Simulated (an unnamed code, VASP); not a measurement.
**ZnCu: VASP beside the unnamed code**

```
Zn Cu
1.0
     3.03335    0.00000    0.00000
     0.00000    2.85665    0.00000
     0.00000    0.00000    2.94500
Zn Cu
1 1
Direct
  0.50000 0.50000 0.50000
  0.00000 0.00000 0.00000
```

Change from the starting cell: strain +0.0300 x Voigt [1, -1, 0, 0, 0, 0], atoms carried along.

Alike in both runs: task single point; functional PBEsol; k mesh 16 × 16 × 16; occupations gaussian, width 0.15 eV; no spin polarisation.

```csv
,VASP,unnamed code
version,VASP 6.6.1,unnamed code
potentials or method,"VASP PAW PBE potentials, release 64 (Zn, Cu)","scalar-relativistic, plane waves, PAW"
plane-wave cutoff (eV),520,420
valence electrons in the cell,23,31
```

The unnamed code gave:

| Property | Result |
| --- | --- |
| gap on the k mesh at the Fermi level (eV) | none |
| pressure (GPa) | -4.6 |
| traceless stress, the component that is largest in VASP (GPa) | 0.37 |

**Question.** What did VASP give for the same quantities?

**Answer.** gap on the k mesh at the Fermi level (eV): none; pressure (GPa): -3.7; traceless stress, the component that is largest in VASP (GPa): 0.39.

VASP's potentials were made for PBE, not for PBEsol. A gap of «none» marks a metal or a gap that the smearing closes. VASP's potentials hold 23 valence electrons a cell and the unnamed code's 31, so a difference there can come from the potentials and not from the codes.

Cost of the runs:

- unnamed code: 20 s of wall time on 1 thread of an Arm Neoverse V1, started by `dft run input.yaml --threads 1 --pin off --max-ram 2560MiB --backend cpu --events-out ev --progress --plain --runs-dir out`.

Each run was timed once on a shared host, so it is rough. A run may also have computed things that aren't shown. The unnamed code was a development build.
